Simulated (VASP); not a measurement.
A run of VASP 6.6.1 is set up as follows.

INCAR

```
PREC = Accurate
ENCUT = 600
EDIFF = 1E-8
ISMEAR = -1
SIGMA = 0.05
LREAL = F
LASPH = T
NELM = 80
ALGO = Normal
ISIF = 3
LWAVE = F
LCHARG = F
GGA = PS
NBANDS = 14
IBRION = 6
NFREE = 2
POTIM = 0.015
NSW = 1
```

KPOINTS

```
Automatic mesh
0
Gamma
  8 8 8
```

POSCAR

```
Bi
1.0
   -1.9814305318      1.9814305318      1.9814305318
    1.9814305318     -1.9814305318      1.9814305318
    1.9814305318      1.9814305318     -1.9814305318
Bi
1
Direct
    0.0000000000      0.0000000000      0.0000000000
```

Potentials or basis: VASP PAW PBE potentials, release 64 (Bi_d).

The run is started by

```console
$ cat potpaw_PBE.64/Bi_d/POTCAR > POTCAR
$ mpirun -np 1 vasp_std > vasp.out
```

(1) Predict the elastic constants C11, C12, C44.

(2) Predict the Voigt bulk modulus.

Results:

(1) 89, 33, 0 GPa.

(2) 51 GPa.

Pressure term: the cell is under a tension of 2.2 GPa (a pressure of −2.2 GPa), the mean of the first three numbers on the first "in kB" line of OUTCAR. With IBRION = 6, VASP's tables follow a convention in which the nine constants of the upper-left block (C11, C12, …, C33) lack the cell's pressure, while stability, moduli and sound speeds follow from the slopes of stress against strain, which include it. So 2.2 GPa was taken from those nine, and the others, such as C44, are unchanged. That makes C11 89 GPa in place of 91, and the Voigt bulk modulus 51 GPa in place of 54.

Caveat: the cell is under stress, which shifts elastic constants; the PAW data sets were made with another functional, which shifts forces and pressure a little.

Cost: the PBEsol elastic-constant run behind this needed 13 min of wall time on one MPI rank of Intel Xeon 8259CL. The host was shared with other jobs.
